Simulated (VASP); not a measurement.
# MnO (Fm-3m) in VASP: settings compared

The runs below take MnO through relaxation of cell and atoms, single point, with LDA, PBEsol.

Program: VASP 6.6.1. These are calculated values, not measurements. Logs are shortened: lines on timing, memory, paths and dates and some standing lists are left out, and cuts for length are marked.

**1. The cell of the first run**

It takes space group Fm-3m (No. 225, cubic). The conventional cell has a = 4.448 Å, b = 4.448 Å, c = 4.448 Å, α = 90.00°, β = 90.00°, γ = 90.00°. Within 2.9 Å of Mn (site symmetry m-3m) lie 6 O at 2.22 Å. Within 2.9 Å of O (site symmetry m-3m) lie 6 Mn at 2.22 Å.

**2. Relaxation of cell and atoms, LDA, collinear spin, ferromagnetic start**

Contents of INCAR:

```
SYSTEM = MnO
PREC = Accurate
ENCUT = 600
EDIFF = 1E-7
ISMEAR = -1
SIGMA = 0.05
LREAL = .FALSE.
LASPH = .TRUE.
NELM = 150
ALGO = Normal
ISIF = 3
LWAVE = .FALSE.
LCHARG = .FALSE.
ISPIN = 2
MAGMOM = 4 0
LORBIT = 11
LMAXMIX = 4
IBRION = 2
NSW = 60
EDIFFG = -0.01
```

Contents of KPOINTS:

```
regular mesh
0
G
  10 10 10
  0 0 0
```

Contents of POSCAR:

```
MnO
1.0
    0.0000000000      2.2239077028      2.2239077028
    2.2239077028      0.0000000000      2.2239077028
    2.2239077028      2.2239077028      0.0000000000
Mn O
1 1
Direct
    0.0000000000      0.0000000000      0.0000000000
    0.5000000000      0.5000000000      0.5000000000
```

Potentials or basis: VASP PAW LDA potentials, release 64 (Mn_pv, O).

Command:

```console
$ cat potpaw_LDA.64/Mn_pv/POTCAR potpaw_LDA.64/O/POTCAR > POTCAR
$ mpirun -np 1 vasp_std > vasp.out
```

OUTCAR:

```text
SYSTEM = MnO
   PREC = Accurate
   ENCUT = 600
   EDIFF = 1E-7
   ISMEAR = -1
   LREAL = .FALSE.
   LASPH = .TRUE.
   NELM = 150
   ISIF = 3
   ISPIN = 2
   LORBIT = 11
   IBRION = 2
   NSW = 60
   EDIFFG = -0.01

 ion  position               nearest neighbor table
   1  0.000  0.000  0.000-   2 2.22   2 2.22   2 2.22   2 2.22   2 2.22   2 2.22
   2  0.500  0.500  0.500-   1 2.22   1 2.22   1 2.22   1 2.22   1 2.22   1 2.22

  LATTYP: Found a face centered cubic cell.
 ALAT       =     4.4478154056

  Lattice vectors:

 A1 = (   0.0000000000,   2.2239077028,   2.2239077028)
 A2 = (   2.2239077028,   0.0000000000,   2.2239077028)
 A3 = (   2.2239077028,   2.2239077028,   0.0000000000)

Analysis of symmetry for initial positions (statically):
=====================================================================
 Subroutine PRICEL returns:
 Original cell was already a primitive cell.

 Routine SETGRP: Setting up the symmetry group for a
 face centered cubic supercell.

 Subroutine GETGRP returns: Found 48 space group operations
 (whereof 48 operations were pure point group operations)
 out of a pool of 48 trial point group operations.

The static configuration has the point symmetry O_h .

Analysis of symmetry for dynamics (positions and initial velocities):
=====================================================================
 Subroutine PRICEL returns:
 Original cell was already a primitive cell.

 Routine SETGRP: Setting up the symmetry group for a
 face centered cubic supercell.

 Subroutine GETGRP returns: Found 48 space group operations
 (whereof 48 operations were pure point group operations)
 out of a pool of 48 trial point group operations.

The dynamic configuration has the point symmetry O_h .

Analysis of structural, dynamic, and magnetic symmetry:
=====================================================================
 Subroutine PRICEL returns:
 Original cell was already a primitive cell.

 Routine SETGRP: Setting up the symmetry group for a
 face centered cubic supercell.

 Subroutine GETGRP returns: Found 48 space group operations
 (whereof 48 operations were pure point group operations)
 out of a pool of 48 trial point group operations.

The overall configuration has the point symmetry O_h .

 Subroutine INISYM returns: Found 48 space group operations
 (whereof 48 operations are pure point group operations),
 and found     1 'primitive' translations

----------------------------------------------------------------------------------------

                                     Primitive cell

  volume of cell :      21.9979

  direct lattice vectors                    reciprocal lattice vectors
     0.000000000  2.223907703  2.223907703    -0.224829474  0.224829474  0.224829474
     2.223907703  0.000000000  2.223907703     0.224829474 -0.224829474  0.224829474
     2.223907703  2.223907703  0.000000000     0.224829474  0.224829474 -0.224829474

  length of vectors
     3.145080435  3.145080435  3.145080435     0.389416073  0.389416073  0.389416073

  position of ions in fractional coordinates (direct lattice)
     0.000000000  0.000000000  0.000000000
     0.500000000  0.500000000  0.500000000

  ion indices of the primitive-cell ions
   primitive index   ion index
                 1           1
                 2           2

----------------------------------------------------------------------------------------

 KPOINTS: regular mesh

Automatic generation of k-mesh.
 Grid dimensions read from file:
 generate k-points for:   10   10   10

 Generating k-lattice:

  Cartesian coordinates                     Fractional coordinates (reciprocal lattice)
    -0.022482947  0.022482947  0.022482947     0.100000000  0.000000000  0.000000000
     0.022482947 -0.022482947  0.022482947     0.000000000  0.100000000  0.000000000
     0.022482947  0.022482947 -0.022482947     0.000000000  0.000000000  0.100000000

  Length of vectors
     0.038941607  0.038941607  0.038941607

  Shift w.r.t. Gamma in fractional coordinates (k-lattice)
     0.000000000  0.000000000  0.000000000

 Subroutine IBZKPT returns following result:
 ===========================================

 Found     47 irreducible k-points:

 Following reciprocal coordinates:
            Coordinates               Weight
  0.000000  0.000000  0.000000      1.000000
  0.100000  0.000000  0.000000      8.000000
  0.200000  0.000000  0.000000      8.000000
  0.300000  0.000000  0.000000      8.000000
  0.400000  0.000000  0.000000      8.000000
  0.500000  0.000000  0.000000      4.000000
[... 16 lines left out ...]
  0.300000  0.300000  0.000000      6.000000
  0.400000  0.300000  0.000000     24.000000
 [... further k-points ...]
   k-points           NKPTS =     47   k-points in BZ     NKDIM =     47   number of bands    NBANDS=     15
   number of dos      NEDOS =    301   number of ions     NIONS =      2
   total plane-waves  NPLWV =  21952
   dimension x,y,z NGX =    28 NGY =   28 NGZ =   28
   dimension x,y,z NGXF=    56 NGYF=   56 NGZF=   56
   ions per type =               1   1
   NGX,Y,Z   is equivalent  to a cutoff of  14.80, 14.80, 14.80 a.u.
   NGXF,Y,Z  is equivalent  to a cutoff of  29.60, 29.60, 29.60 a.u.
 SYSTEM =  MnO
   PREC   = accura    normal or accurate (medium, high low for compatibility)
   ISTART =      0    job   : 0-new  1-cont  2-samecut
   ICHARG =      2    charge: 1-file 2-atom 10-const
   ISPIN  =      2    spin polarized calculation?
   LNONCOLLINEAR =      F non collinear calculations
   LSORBIT =      F    spin-orbit coupling
   LASPH  =      T    aspherical Exc in radial PAW
   ENCUT  =  600.0 eV  44.10 Ry    6.64 a.u.   6.28  6.28  6.28*2*pi/ulx,y,z
   NELM   =    150;   NELMIN=  2; NELMDL= -5     # of ELM steps
   EDIFF  = 0.1E-06   stopping-criterion for ELM
   LREAL  =      F    real-space projection
   EDIFFG = -.1E-01   stopping-criterion for IOM
   NSW    =     60    number of steps for IOM
   IBRION =      2    ionic relax: 0-MD 1-quasi-New 2-CG
   NFREE  =      1    steps in history (QN), initial steepest desc. (CG)
   ISIF   =      3    stress and relaxation
   ISYM   =      2    0-nonsym 1-usesym 2-fastsym
   POTIM  = 0.5000    time-step for ionic-motion
   TEBEG  =    0.0;   TEEND  =   0.0 temperature during run
   PSTRESS=    0.0 pullay stress
   NELECT =      19.0000    total number of electrons
   NUPDOWN=      -1.0000    fix difference up-down
   EMIN   =  10.00;   EMAX   =-10.00  energy-range for DOS
   EFERMI =   0.00;   METHOD = LEGACY
   ISMEAR =    -1;   SIGMA  =   0.05  broadening in eV -4-tet -1-fermi 0-gaus
   EFERMI_NEDOS =   21; number of points for ismear=-14 and -15
   IALGO  =     38    algorithm
   IMIX   =      4    mixing-type and parameters
     AMIX     =   0.40;   BMIX     =  1.00
     AMIX_MAG =   1.60;   BMIX_MAG =  1.00
  volume/ion in A,a.u.               =      11.00        74.22
  Fermi-wavevector in a.u.,A,eV,Ry     =   1.559071  2.946217 33.071721  2.430703
  Thomas-Fermi vector in A             =   2.662483
   LORBIT       =     11    0 simple, 1 ext, 2 COOP (PROOUT), +10 PAW based schemes
   GGA     = CA    functional components
   LHFCALC =     F    Hartree Fock is set to
   AEXX    =    0.0000 exact exchange contribution
   IVDW    =     0    specifies the selected vdW correction
   LEPSILON=     F    determine dielectric tensor
   LRPA    =     F    only Hartree local field effects (RPA)
 conjugate gradient relaxation of ions
 spin polarized calculation
  energy-cutoff  :      600.00
  volume of cell :       22.00
 maximum number of plane-waves:       754
 NGX is ok and might be reduce to    28
   NGX = 13   NGY = 13   NGZ = 13

--------------------------------------- Ionic step        1  -------------------------------------------

 number of electron      18.9999997 magnetization       4.5236990

 Free energy of the ion-electron system (eV)
  ---------------------------------------------------
  ext. energy  EPLUGINS =         0.00000000
  ---------------------------------------------------
  free energy    TOTEN  =       -17.58897172 eV

  energy without entropy =      -17.57790815  energy(sigma->0) =      -17.58343994

------------------------ aborting loop because EDIFF is reached ----------------------------------------

  FORCE on cell =-STRESS in cart. coord.  units (eV):
  Direction    XX          YY          ZZ          XY          YZ          ZX
  --------------------------------------------------------------------------------------
  -------------------------------------------------------------------------------------
  Total       -2.4588810     -2.4588810     -2.4588810      0.0000000      0.0000000      0.0000000
  in kB     -179.0885534   -179.0885534   -179.0885534      0.0000000      0.0000000      0.0000000
  external PRESSURE =    -179.0885534 kB  Pullay stress =       0.0000000 kB
[... 93 lines left out ...]
  energy  without entropy=      -17.7954022057  energy(sigma->0) =      -17.80246573

--------------------------------------- Ionic step        4  -------------------------------------------

 number of electron      19.0000003 magnetization       3.9529824

 Free energy of the ion-electron system (eV)
  ---------------------------------------------------
  ext. energy  EPLUGINS =         0.00000000
  ---------------------------------------------------
  free energy    TOTEN  =       -17.80964144 eV

  energy without entropy =      -17.79580063  energy(sigma->0) =      -17.80272103

 E-fermi :   9.3457     XC(G=0): -13.3548

 val. band max:        9.3331924567   @ k =  -0.1000   0.1000   0.0000
 cond. band min:       9.3536404619   @ k =   0.4000   0.1000   0.0000
 fundamental gap:      0.0204480053
 Fermi energy:         9.3456670062

 spin component 1

 k-point     1 :       0.0000    0.0000    0.0000
  band No.  band energies     occupation
      1     -40.2475      1.00000
      2     -40.2475      1.00000
      3     -40.2475      1.00000
      4     -12.1840      1.00000
      5       4.7297      1.00000
      6       4.7297      1.00000
      7       4.7297      1.00000
      8       6.2130      1.00000
      9       6.2130      1.00000
     10       6.2130      1.00000
     11       6.8414      1.00000
     12       6.8414      1.00000
     13       9.8907      0.00002
     14      23.8748      0.00000
     15      27.1705      0.00000
[... 399 lines left out ...]
      1     -40.3463      1.00000
      2     -40.2885      1.00000
      3     -40.2845      1.00000
      4     -11.0536      1.00000
      5       0.9026      1.00000
      6       3.0904      1.00000
      7       3.3721      1.00000
      8       5.4460      1.00000
      9       7.5189      1.00000
     10       7.8624      1.00000
     11       7.9547      1.00000
     12       8.6009      1.00000
     13      15.3393      0.00000
     14      19.4326      0.00000
     15      20.6623      0.00000

 [... further k-points ...]

 spin component 2

 k-point     1 :       0.0000    0.0000    0.0000
  band No.  band energies     occupation
      1     -36.6251      1.00000
      2     -36.6251      1.00000
      3     -36.6251      1.00000
      4     -11.7769      1.00000
      5       5.1029      1.00000
      6       5.1029      1.00000
      7       5.1029      1.00000
      8       9.1101      0.99108
      9       9.1101      0.99108
     10       9.1101      0.99108
     11       9.8971      0.00002
     12       9.8971      0.00002
     13      10.7329      0.00000
     14      24.3634      0.00000
     15      28.4860      0.00000
[... 443 lines left out ...]
  FREE ENERGIE OF THE ION-ELECTRON SYSTEM (eV)
  ---------------------------------------------------
  free  energy   TOTEN  =       -17.8096414372 eV

  energy  without entropy=      -17.7958006269  energy(sigma->0) =      -17.80272103

 reached required accuracy - stopping structural energy minimisation

 total charge

# of ion       s       p       d       tot
------------------------------------------
    1        0.235   6.236   5.121  11.592
    2        1.549   3.443   0.000   4.991
--------------------------------------------------
tot          1.784   9.678   5.121  16.584

 magnetization (x)

# of ion       s       p       d       tot
------------------------------------------
    1        0.026   0.019   3.599   3.645
    2        0.031   0.121   0.000   0.152
--------------------------------------------------
tot          0.058   0.140   3.599   3.797
```

Run time: 82 s. Hardware: 1 thread of Intel Xeon Platinum 8488C (Sapphire Rapids), shared host; peak memory 0.17 GiB.

What came out:

| Item | Value |
| --- | --- |
| Free energy | -17.8096 eV |
| Relaxed volume | 9.32 Å³/atom |
| Relaxed cell | a = 2.976 Å, b = 2.976 Å, c = 2.976 Å, α = 60.00°, β = 60.00°, γ = 60.00° |
| Space group after relaxing (to 0.05 Å) | Fm-3m (No. 225) |
| Energy gained by relaxing | 110.3 meV/atom |
| Ionic steps | 4 |
| Pressure after relaxing | 0.0 GPa |
| Net moment | 3.95 μB per cell |
| Site moments | Mn +3.65; O +0.15 μB |
| Valence electrons inside the program's atomic spheres | Mn 11.59; O 4.99 |

The path:
```tsv
step	energy change (eV)	largest force (eV/Å)	pressure (GPa)	volume (Å³)
1	0.0000	0.0000	-17.91	22.00
2	-0.2184	0.0000	2.14	18.31
3	-0.2206	0.0000	0.52	18.56
4	-0.2207	0.0000	-0.01	18.64
```

Final structure:
```
Mn O
1.0
     0.00000    2.10449    2.10449
     2.10449    0.00000    2.10449
     2.10449    2.10449    0.00000
Mn O
1 1
Cartesian
  0.0000 0.0000 0.0000
  2.1045 2.1045 2.1045
```

Caveat: the volume moved by over 15 % at a fixed basis, so the end points are rough; a cell with one magnetic atom can't hold antiferromagnetic order, which such compounds often take; semilocal functionals often make such compounds metallic where correlation or magnetic order opens a gap, which also shifts bond lengths.

**3. Single point, PBEsol**

Contents of INCAR:

```
PREC = Accurate
ENCUT = 520
EDIFF = 1E-6
ISMEAR = -1
SIGMA = 0.05
LREAL = F
LASPH = T
NELM = 80
ALGO = Normal
ISIF = 2
LWAVE = F
LCHARG = T
GGA = PS
LELF = T
LVHAR = T
NBANDS = 16
```

Contents of KPOINTS:

```
Automatic mesh
0
Gamma
  10 10 10
```

POSCAR is that of step 2.

Potentials or basis: VASP PAW PBE potentials, release 64 (Mn_pv, O).

Command:

```console
$ cat potpaw_PBE.64/Mn_pv/POTCAR potpaw_PBE.64/O/POTCAR > POTCAR
$ mpirun -np 1 vasp_std > vasp.out
```

OUTCAR:

```text
PREC = Accurate
   ENCUT = 520
   EDIFF = 1E-6
   ISMEAR = -1
   LREAL = F
   LASPH = T
   NELM = 80
   ISIF = 2
   GGA = PS

 ion  position               nearest neighbor table
   1  0.000  0.000  0.000-   2 2.22   2 2.22   2 2.22   2 2.22   2 2.22   2 2.22
   2  0.500  0.500  0.500-   1 2.22   1 2.22   1 2.22   1 2.22   1 2.22   1 2.22

  LATTYP: Found a face centered cubic cell.
 ALAT       =     4.4478154056

  Lattice vectors:

 A1 = (   0.0000000000,   2.2239077028,   2.2239077028)
 A2 = (   2.2239077028,   0.0000000000,   2.2239077028)
 A3 = (   2.2239077028,   2.2239077028,   0.0000000000)

Analysis of symmetry for initial positions (statically):
=====================================================================
 Subroutine PRICEL returns:
 Original cell was already a primitive cell.

 Routine SETGRP: Setting up the symmetry group for a
 face centered cubic supercell.

 Subroutine GETGRP returns: Found 48 space group operations
 (whereof 48 operations were pure point group operations)
 out of a pool of 48 trial point group operations.

The static configuration has the point symmetry O_h .
[... 158 lines left out ...]
  energy without entropy =      -15.02142043  energy(sigma->0) =      -15.05459315

 E-fermi :   6.8640     XC(G=0): -12.2506

 val. band max:        6.8617787916   @ k =   0.5000   0.2000   0.1000
 cond. band min:       6.8718213519   @ k =  -0.3000   0.5000   0.2000
 fundamental gap:      0.0100425604
 Fermi energy:         6.8639571754

 k-point     1 :       0.0000    0.0000    0.0000
  band No.  band energies     occupation
      1     -41.1097      2.00000
      2     -41.1097      2.00000
      3     -41.1097      2.00000
      4     -13.2450      2.00000
      5       3.1044      2.00000
      6       3.1044      2.00000
[... 433 lines left out ...]
      3     -41.1292      2.00000
      4     -12.4667      2.00000
      5       0.0996      2.00000
      6       1.9382      2.00000
[... 8 lines left out ...]
     15      18.0922      0.00000
     16      21.1148      0.00000

 [... further k-points ...]

------------------------ aborting loop because EDIFF is reached ----------------------------------------

  FORCE on cell =-STRESS in cart. coord.  units (eV):
  Direction    XX          YY          ZZ          XY          YZ          ZX
  --------------------------------------------------------------------------------------
  -------------------------------------------------------------------------------------
  Total       -5.6294750     -5.6294750     -5.6294750     -0.0000000      0.0000000     -0.0000000
  in kB     -410.0135440   -410.0135440   -410.0135440     -0.0000000      0.0000000     -0.0000000
  external PRESSURE =    -410.0135440 kB  Pullay stress =       0.0000000 kB

 VOLUME and BASIS-vectors are now :
 -----------------------------------------------------------------------------
  energy-cutoff  :      520.00
  volume of cell :       22.00
      direct lattice vectors                 reciprocal lattice vectors
     0.000000000  2.223907703  2.223907703    -0.224829474  0.224829474  0.224829474
     2.223907703  0.000000000  2.223907703     0.224829474 -0.224829474  0.224829474
     2.223907703  2.223907703  0.000000000     0.224829474  0.224829474 -0.224829474

 POSITION                                       TOTAL-FORCE (eV/Angst)
 -----------------------------------------------------------------------------------
      0.00000      0.00000      0.00000         0.000000      0.000000      0.000000
      2.22391      2.22391      2.22391        -0.000000     -0.000000     -0.000000
 -----------------------------------------------------------------------------------
    total drift:                                0.000000     -0.000000     -0.000000

  FREE ENERGIE OF THE ION-ELECTRON SYSTEM (eV)
  ---------------------------------------------------
  free  energy   TOTEN  =       -15.0877658733 eV

  energy  without entropy=      -15.0214204280  energy(sigma->0) =      -15.05459315
```

Wall time 10 s (1 thread of Intel Xeon 6975P-C, shared host); peak memory 0.14 GiB.

What came out:

```yaml
Free_energy: -15.0878 eV
Pressure: -41.0 GPa
```

Levels at points of the mesh, in eV from the Fermi level:
| k point | band 6 | band 7 | band 8 | band 9 | band 10 | band 11 | band 12 | band 13 |
| --- | --- | --- | --- | --- | --- | --- | --- | --- |
| (0.00, 0.00, 0.00) | -3.76 | -3.76 | -1.13 | -1.13 | -1.13 | -0.68 | -0.68 | 0.28 |
| (0.50, 0.00, 0.00) | -5.48 | -5.48 | -0.13 | -0.13 | 0.03 | 1.66 | 1.66 | 4.24 |
| (0.50, 0.50, 0.00) | -4.70 | -4.70 | -2.33 | -0.20 | 0.06 | 0.21 | 0.21 | 6.16 |

Caveat: the PAW data sets were made with another functional, which shifts forces and pressure a little; an odd number of electrons without spin polarisation forces a metal; a magnetic or distorted state may lie lower; the run has no spin polarisation; semilocal functionals often make such compounds metallic where correlation or magnetic order opens a gap, which also shifts bond lengths. With open d or f shells a metallic result of PBEsol can be an artefact of self-interaction; +U or a hybrid may open a gap.

(Part 1 of 2 ends here.)
